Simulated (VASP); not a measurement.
Crystal: Sr2PbSe3.

```
Sr Pb Se
1.0
     4.57873    0.00000    0.00000
     0.00000    4.57873    0.00000
     0.00000    0.00000   10.04422
Sr Pb Se
2 1 3
Cartesian
  0.0000 2.2894 7.4049
  2.2894 0.0000 2.6393
  0.0000 0.0000 0.0000
  2.2894 2.2894 0.0000
  0.0000 2.2894 3.7907
  2.2894 0.0000 6.2535
```

```yaml
Program: VASP 6.6.1
Task: relaxation of cell and atoms
Functional: PBEsol
Potentials_or_basis: VASP PAW PBE potentials, release 64 (Sr_sv, Pb_d, Se)
Cutoff: 600 eV
k_mesh: 6 × 6 × 2
Occupations: fermi-dirac, width 0.03 eV
Spin: no spin polarisation
```

At the start: pressure -6.1 GPa; volume 35.10 Å³/atom.

**Question.** How do energy, volume and symmetry change on relaxing?

**Answer.** Over 25 steps the energy falls by 454.6 meV/atom and the volume is 28.29 Å³/atom (-19.4 %); space group P-4m2 (No. 115, to 0.1 Å) before and after.

The path:
```tsv
step	energy change (eV)	largest force (eV/Å)	pressure (GPa)	volume (Å³)
1	0.0000	1.6584	-6.11	210.57
2	-1.3426	1.7590	-0.76	172.32
3	-1.3979	1.7243	1.53	164.47
4	-1.8105	1.3587	1.65	163.63
5	-2.5336	0.5584	2.75	161.03
6	-2.5684	0.6026	3.40	160.01
7	-2.5140	0.1198	-3.41	185.51
8	-2.6935	0.3048	-0.20	171.05
9	-2.7227	0.0592	0.02	171.41
10	-2.7228	0.0700	0.00	171.39
11	-2.7228	0.0743	-0.01	171.39
12	-2.7244	0.0566	-0.09	171.35
13	-2.7261	0.0195	-0.25	171.25
14	-2.7269	0.0189	-0.11	170.63
15	-2.7273	0.0200	0.07	169.75
16	-2.7273	0.0195	0.04	169.90
17	-2.7273	0.0177	0.03	169.85
18	-2.7274	0.0114	0.01	169.69
19	-2.7274	0.0109	0.01	169.70
20	-2.7274	0.0140	0.02	169.78
21	-2.7274	0.0124	0.01	169.72
22	-2.7274	0.0120	0.01	169.71
23	-2.7274	0.0114	0.00	169.70
24	-2.7274	0.0101	0.02	169.72
25	-2.7275	0.0060	-0.01	169.76
```

Final structure:
```yaml
crystal:
  lattice:
    - [4.30297, 0.00000, 0.00000]
    - [0.00000, 4.30297, 0.00000]
    - [0.00000, 0.00000, 9.16866]
  atoms:
    - { symbol: Sr, position: [0.00000, 0.50000, 0.67011] }
    - { symbol: Sr, position: [0.50000, 0.00000, 0.32989] }
    - { symbol: Pb, position: [0.00000, 0.00000, 0.00000] }
    - { symbol: Se, position: [0.50000, 0.50000, 0.00000] }
    - { symbol: Se, position: [0.00000, 0.50000, 0.33261] }
    - { symbol: Se, position: [0.50000, 0.00000, 0.66739] }
```

Caveat: the volume moved by over 15 % at a fixed basis, so the end points are rough; the PAW data sets were made with another functional, which shifts forces and pressure a little.

Cost: the PBEsol cell relaxation behind this (6 atoms in its input) took 18 min on one MPI rank of Intel Xeon 6975P-C (Granite Rapids). The command was `mpirun -np 1 vasp_std > vasp.out`. The host was shared with other jobs, which can slow a run.
